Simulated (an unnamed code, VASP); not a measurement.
## One calculation of GaN, two programs

```
Ga N
1.0
     0.00000    2.22760    2.22760
     2.22760    0.00000    2.22760
     2.22760    2.22760    0.00000
Ga N
1 1
Cartesian
  0.0000 0.0000 0.0000
  1.1138 1.1138 1.1138
```

Alike in both runs: functional LDA; k mesh 10 × 10 × 10; occupations gaussian, width 0.02 eV; no spin polarisation.

The unnamed code relaxed the structure, and its values are those at the end. VASP's run is a single point on that final structure, the one shown.

|  | VASP | unnamed code |
| --- | --- | --- |
| version | VASP 6.6.1 | unnamed code |
| potentials or method | VASP PAW LDA potentials, release 64 (Ga_d, N), cutoff 600 eV | scalar-relativistic, plane waves, PAW |
| valence electrons in the cell | 18 | 18 |

The unnamed code gave:

```
gap on the k mesh at the Fermi level (eV) : 1.96
least direct gap on the mesh (eV)         : 1.96
pressure (GPa)                            : 0.0
```

Question: What did VASP give for the same quantities?

Answer: gap on the k mesh at the Fermi level (eV): 1.97; least direct gap on the mesh (eV): 1.97; pressure (GPa): 1.0.

LDA's correlation is that of Perdew and Zunger in VASP and of Perdew and Wang (1992) in the unnamed code.

Cost of the runs:

|  | unnamed code | VASP |
| --- | --- | --- |
| wall time | 9.3 s | not given |
| run on | 2 threads | 1 core |
| processor | Intel Xeon 6975P-C (Granite Rapids) | Intel Xeon 6975P-C (Granite Rapids) |
| launch command | `dft run input.yaml --threads 2 --pin off --max-ram 5120MiB --backend cpu --events-out ev --progress --plain --runs-dir out` | `mpirun -np 1 vasp_std > vasp.out` |

Each run was timed once on a host shared with other jobs, which can slow it. The unnamed code's time covers its whole relaxation, of 7 steps. The unnamed code was a development build. These times show the scale of the cost.
